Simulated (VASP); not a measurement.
Ti:

```
Ti
1.0
     2.95000    0.00000    0.00000
    -1.47500    2.55477    0.00000
     0.00000    0.00000    4.68000
Ti
2
Direct
  0.66667 0.33333 0.75000
  0.33333 0.66667 0.25000
```

```yaml
Program: VASP 6.6.1
Task: relaxation of cell and atoms
Functional: RPBE
Dispersion: D3(BJ)
Potentials_or_basis: VASP PAW PBE potentials, release 64 (Ti_sv)
Cutoff: 600 eV
k_mesh: 10 × 10 × 6
Occupations: fermi-dirac, width 0.05 eV
Spin: no spin polarisation
```

At the start: pressure -35.0 GPa; volume 17.64 Å³/atom.

Question: Where does the relaxation end?

Answer: Over 19 steps the energy falls by 628.4 meV/atom and the volume is 12.93 Å³/atom (-26.7 %); space group P6_3/mmc (No. 194, to 0.1 Å) before and after.

The path:
```csv
step,energy change (eV),largest force (eV/Å),pressure (GPa),volume (Å³)
1,0.0000,0.0000,-35.00,35.27
2,0.1078,0.0000,76.01,19.03
3,-1.2518,0.0000,-2.68,26.29
4,-1.2551,0.0000,-0.19,25.91
5,-1.2547,0.0000,0.95,25.75
6,-1.2563,0.0000,-1.00,26.00
7,-1.2565,0.0000,-0.52,25.95
8,-1.2568,0.0000,0.07,25.85
9,-1.2568,0.0000,0.12,25.86
10,-1.2568,0.0000,0.10,25.87
11,-1.2568,0.0000,-0.13,25.88
12,-1.2568,0.0000,-0.10,25.87
13,-1.2568,0.0000,-0.07,25.87
14,-1.2568,0.0000,-0.12,25.86
15,-1.2568,0.0000,0.05,25.85
16,-1.2568,0.0000,0.09,25.85
17,-1.2568,0.0000,0.05,25.85
18,-1.2568,0.0000,0.07,25.86
19,-1.2568,0.0000,0.03,25.87
```

Final structure:
```yaml
crystal:
  lattice:
    - [2.64762, 0.00000, 0.00000]
    - [-1.32381, 2.29291, 0.00000]
    - [0.00000, 0.00000, 4.26071]
  atoms:
    - { symbol: Ti, position: [0.66667, 0.33333, 0.75000] }
    - { symbol: Ti, position: [0.33333, 0.66667, 0.25000] }
```

Caveat: the volume moved by over 15 % at a fixed basis, so the end points are rough; the dispersion term is far too large for a dense solid, which distorts pressure and volume; the PAW data sets were made with another functional, which shifts forces and pressure a little.

The RPBE+D3(BJ) cell relaxation behind this (2 atoms in its input) took 4.1 min (wall time) on one MPI rank of Intel Xeon Platinum 8259CL (Skylake/Cascade Lake). Launch command: `mpirun -np 1 vasp_std > vasp.out`. The host was shared with other jobs, which can slow a run.
